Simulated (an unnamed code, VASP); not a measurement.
**NbTe4Mo in VASP and in the unnamed code**

INCAR

```
SYSTEM = NbTe4Mo
PREC = Accurate
ENCUT = 590
EDIFF = 1E-7
ISMEAR = 0
SIGMA = 0.1
LREAL = .False.
LASPH = .True.
NELM = 300
ALGO = All
ISIF = 3
LWAVE = .False.
LCHARG = .False.
GGA = PE
IBRION = 2
NSW = 90
EDIFFG = -0.04
GGA_COMPAT = .False.
NELMIN = 4
ISEARCH = 1
KPAR = 4
```

File KPOINTS:

```
Automatic mesh
0
Gamma
  6 6 1
  0 0 0
```

The input POSCAR:

```
NbTe4Mo
1.0
    2.7246194800      0.0000000000      0.0000000000
   -1.3623097400      2.3595896900      0.0000000000
    0.0000000000      0.0000000000     26.8220595700
Nb Te Mo
1 4 1
Direct
    0.0000000000      0.0000000000      0.0000000000
    0.3333333300      0.6666666700      0.4489277300
    0.3333333300      0.6666666700      0.9489277300
    0.3333333300      0.6666666700      0.0510722700
    0.3333333300      0.6666666700      0.5510722700
    0.0000000000      0.0000000000      0.5000000000
```

Input for the unnamed code:

```yaml
crystal:
  lattice:
    - [2.72461948, 0.0, 0.0]
    - [-1.36230974, 2.35958969, 0.0]
    - [0.0, 0.0, 26.82205957]
  atoms:
    - { symbol: Nb, position: [0.0, 0.0, 0.0] }
    - { symbol: Te, position: [0.33333333, 0.66666667, 0.44892773] }
    - { symbol: Te, position: [0.33333333, 0.66666667, 0.94892773] }
    - { symbol: Te, position: [0.33333333, 0.66666667, 0.05107227] }
    - { symbol: Te, position: [0.33333333, 0.66666667, 0.55107227] }
    - { symbol: Mo, position: [0.0, 0.0, 0.5] }
basis:
  ecutwfc: 420
kpoints:
  mp_grid: { grid: [6, 6, 1] }
hamiltonian:
  xc: pbe
scf:
  occupations: { method: gaussian, width: 0.1 }
  lower_state_search: "off"
output:
  forces: true
  stress: true
  eigenvalues: true
relax:
  adjacent_minimum: "off"
  f_tol: 0.04
  max_steps: 70
  cell: { stress_tol: 0.4 }
```

Alike in both runs: task relaxation of cell and atoms; functional PBE; k mesh 6 × 6 × 1; occupations gaussian, width 0.1 eV; no spin polarisation.

|  | VASP | unnamed code |
| --- | --- | --- |
| version | VASP 6.6.1 | unnamed code |
| potentials or method | VASP PAW PBE potentials, release 64 (Nb_sv, Te, Mo_sv) | scalar-relativistic, plane waves, PAW |
| plane-wave cutoff (eV) | 590 | 420 |
| valence electrons in the cell | 51 | 91 |

VASP gave:

```
gap on the k mesh at the Fermi level, each at its own relaxed structure (eV)  : none
relaxed volume (Å³/atom)                                                      : 42.71
relaxed length of the cell vector where the two differ most in proportion (Å) : 22.752
```

Question: Estimate the unnamed code's values.

Answer: gap on the k mesh at the Fermi level, each at its own relaxed structure (eV): none; relaxed volume (Å³/atom): 33.23; relaxed length of the cell vector where the two differ most in proportion (Å): 17.582.

A gap of «none» marks a metal or a gap that the smearing closes. One of these differences is far larger than is usual between the two programs; its cause wasn't traced. VASP's potentials hold 51 valence electrons a cell and the unnamed code's 91, so a difference there can come from the potentials and not from the codes.

The k mesh is coarse, so the values compare programs but aren't converged. Spin-orbit coupling is off throughout. Noted on VASP's run: the volume moved by over 15 %.

Cost of the runs:

- unnamed code: 277 s of wall time on 1 thread of an Arm Neoverse V1, started by `dft run input.yaml --threads 1 --pin off --max-ram 2560MiB --backend cpu --events-out ev --progress --plain --runs-dir out`.

Each run was timed once on a host shared with other jobs, which can slow it. The unnamed code's time covers its whole relaxation, of 27 steps. The unnamed code was a development build.
